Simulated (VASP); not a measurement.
Zn3SbN3: single point with r2SCAN

Crystal: Zn3SbN3.

```
Zn Sb N
1.0
     3.38874   -3.27976    0.00044
     3.38874    3.27976    0.00044
    -3.21012    0.00000    4.55140
Zn Sb N
3 1 3
Direct
  0.64236 0.64236 0.11764
  0.75614 0.31489 0.51988
  0.31489 0.75614 0.51988
  0.06050 0.06050 0.00308
  0.41139 0.94195 0.29984
  0.94195 0.41139 0.29984
  0.69862 0.69862 0.81195
```

| Item | Value |
| --- | --- |
| Program | VASP 6.6.1 |
| Task | single point |
| Functional | r2SCAN |
| Potentials or basis | VASP PAW PBE potentials, release 64 (Zn, Sb, N) |
| Cutoff | 520 eV |
| k mesh | 6 × 6 × 6 |
| Occupations | gaussian, width 0.01 eV |
| Spin | no spin polarisation |
| Dipole correction | no |
| Further INCAR settings | ALGO = Normal; EDIFF = 1e-06; NBANDS = 37 |

| Quantity | Value |
| --- | --- |
| Pressure | 0.6 GPa |
| Largest force | 0.111 eV/Å |
| Band gap on the k mesh | 1.78 eV (least direct gap 1.83 eV) |

Forces on the atoms (eV/Å):
```
Zn  -0.012  0.000 -0.023
Zn  -0.007  0.000  0.014
Zn  -0.007  0.000  0.014
Sb   0.090  0.000 -0.065
N   -0.018  0.003  0.027
N   -0.018 -0.003  0.027
N   -0.029  0.000  0.006
```

Stress tensor (GPa, compression positive):
```
 0.62  0.00 -0.07
 0.00  0.53  0.00
-0.07  0.00  0.57
```

Levels at points of the mesh, in eV from the valence-band top:
```csv
k point,band 25,band 26,band 27,band 28,band 29,band 30,band 31,band 32
"(0.00, 0.00, 0.00)",-2.62,-1.21,-0.89,-0.52,2.70,3.65,4.44,4.90
"(0.50, 0.00, 0.00)",-2.16,-1.34,-1.27,0.00,2.45,3.67,4.12,6.22
"(0.50, 0.50, 0.00)",-1.49,-0.88,-0.86,-0.64,3.39,3.60,4.70,5.42
"(0.00, 0.00, 0.50)",-1.56,-1.36,-1.16,-0.19,2.20,3.01,3.34,5.44
"(0.50, 0.00, 0.50)",-1.74,-1.39,-0.69,-0.63,2.84,3.67,4.31,5.71
"(0.50, 0.50, 0.50)",-1.28,-1.09,-0.56,-0.11,3.63,4.45,5.11,5.32
```

It took 7.9 min on 1 thread of Intel(R) Xeon(R) Platinum 8488C (Sapphire Rapids) (shared host), peak memory 0.38 GiB.

Caveat: the PAW data sets were made with another functional, which shifts forces and pressure a little; spin-orbit coupling is left out, which moves the levels of the heavy elements. A k mesh can miss the band edges.
